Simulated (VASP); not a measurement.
A run of VASP 6.6.1 is set up as follows.

Contents of INCAR:

```
PREC = Accurate
ENCUT = 400
EDIFF = 1E-6
ISMEAR = 0
SIGMA = 0.1
LREAL = F
LASPH = T
NELM = 120
ALGO = Normal
ISIF = 2
LWAVE = F
LCHARG = F
LDIPOL = T
IDIPOL = 3
DIPOL = 0.5 0.5 0.500
GGA = PE
IVDW = 12
NBANDS = 20
GGA_COMPAT = F
NELMDL = -8
```

File KPOINTS:

```
Automatic mesh
0
Gamma
  15 15 1
```

File POSCAR:

```
MoS2
1.0
    3.0830000000      0.0000000000      0.0000000000
   -1.5415000000      2.6699563199      0.0000000000
    0.0000000000      0.0000000000     32.0000000000
Mo S
1 2
Direct
    0.0000000000      0.0000000000      0.5000000000
    0.3333333333      0.6666666667      0.5524687500
    0.6666666667      0.3333333333      0.4475312500
```

Potentials or basis: VASP PAW PBE potentials, release 64 (Mo_sv, S).

Launch:

```console
$ cat potpaw_PBE.64/Mo_sv/POTCAR potpaw_PBE.64/S/POTCAR > POTCAR
$ mpirun -np 1 vasp_std > vasp.out
```

Task: Estimate the dispersion energy per atom.

Result: -0.327 eV.

Task: Estimate the band gap on the k mesh.

Result: Zero (bands 13 and 14 overlap by 0.43 eV).

Forces on the atoms (eV/Å):
```
Mo   0.000  0.000  0.000
S    0.000  0.000 -0.691
S    0.000  0.000  0.691
```

Run time: the PBE+D3(BJ) single point behind this (3 atoms in its input) took 2.1 min (wall time) on one MPI rank of Intel Xeon (Emerald Rapids). The host was shared, so the time is rough.
